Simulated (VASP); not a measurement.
MgSe: single point with PBE

Crystal: MgSe.

```
Se Mg
1.0
     4.22147    0.00000    0.00000
    -2.11073    3.65590    0.00000
     0.00000    0.00000    6.81672
Se Mg
2 2
Direct
  0.33333 0.66667 0.37669
  0.66667 0.33333 0.87669
  0.33333 0.66667 0.99831
  0.66667 0.33333 0.49831
```

```yaml
Program: VASP 6.6.1
Task: single point
Functional: PBE
Potentials_or_basis: VASP PAW PBE potentials, release 64 (Se, Mg)
Cutoff: 600 eV
k_mesh: 3 × 3 × 2
Occupations: gaussian, width 0.01 eV
Spin: no spin polarisation
```

```yaml
Pressure: 1.3 GPa
Largest_force: 0.017 eV/Å
Band_gap_on_the_k_mesh: 2.65 eV
```

Forces on the atoms (eV/Å):
```
Se   0.000  0.000  0.017
Se   0.000  0.000  0.017
Mg   0.000  0.000 -0.017
Mg   0.000  0.000 -0.017
```

Stress tensor (GPa, compression positive):
```
1.61 0.00 0.00
0.00 1.61 0.00
0.00 0.00 0.79
```

Levels at points of the mesh, in eV from the valence-band top:
| k point | band 5 | band 6 | band 7 | band 8 | band 9 | band 10 | band 11 | band 12 |
| --- | --- | --- | --- | --- | --- | --- | --- | --- |
| (0.00, 0.00, 0.00) | -0.50 | -0.06 | -0.06 | 0.00 | 2.65 | 3.91 | 6.78 | 6.78 |
| (0.00, 0.00, 0.50) | -0.29 | -0.29 | -0.29 | -0.29 | 4.16 | 4.16 | 6.96 | 6.96 |

It took 14 s on 1 thread of AMD EPYC 7R13 Processor (Zen 3) (shared host), peak memory 0.2 GiB.

Caveat: the k points lie up to 0.57 Å⁻¹ apart.
